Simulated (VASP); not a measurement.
Set up this calculation in VASP 6.6.1, as the native input.

| Quantity | Value |
| --- | --- |
| Task | single point |
| Functional | PBE |
| Potentials or basis | VASP PAW PBE potentials, release 64 (Gd, O) |
| Cutoff | 600 eV |
| k mesh | 4 × 4 × 4 |
| Occupations | gaussian, width 0.05 eV |
| Spin | no spin polarisation |
| Dipole correction | no |
| Further INCAR settings | ALGO = Normal; EDIFF = 1e-06; NBANDS = 19 |

The structure of GdO lies in POSCAR:

```
GdO
1.0
    0.0000000000      2.7000000000      2.7000000000
    2.7000000000      0.0000000000      2.7000000000
    2.7000000000      2.7000000000      0.0000000000
Gd O
1 1
Direct
    0.0000000000      0.0000000000      0.0000000000
    0.2500000000      0.2500000000      0.2500000000
```

These files were run (other wordings do the same):

INCAR

```
SYSTEM = GdO
PREC = Accurate
ENCUT = 600
EDIFF = 1E-6
ISMEAR = 0
SIGMA = 0.05
LREAL = .FALSE.
LASPH = .TRUE.
NELM = 200
ALGO = Normal
ISIF = 2
LWAVE = .FALSE.
LCHARG = .FALSE.
GGA = PE
NBANDS = 19
GGA_COMPAT = .FALSE.
LMAXMIX = 6
```

KPOINTS

```
Automatic mesh
0
G
  4 4 4
  0 0 0
```

Potentials or basis: VASP PAW PBE potentials, release 64 (Gd, O).

Launch:

```bash
$ cat potpaw_PBE.64/Gd/POTCAR potpaw_PBE.64/O/POTCAR > POTCAR
$ mpirun -np 1 vasp_std > vasp.out
```

Results of the run:

| Quantity | Value |
| --- | --- |
| Pressure | -4.9 GPa |
| Band gap on the k mesh | zero (bands 12 and 13 overlap by 0.04 eV) |

Caveat: the k points lie up to 0.50 Å⁻¹ apart; spin-orbit coupling is left out, which moves the levels of the heavy elements; the run has no spin polarisation; semilocal functionals describe open f shells poorly, which spoils levels, moments and volumes.

Run time: 39 s on 1 thread of Intel Xeon 8259CL, with other jobs on the host, peak memory 0.18 GiB.
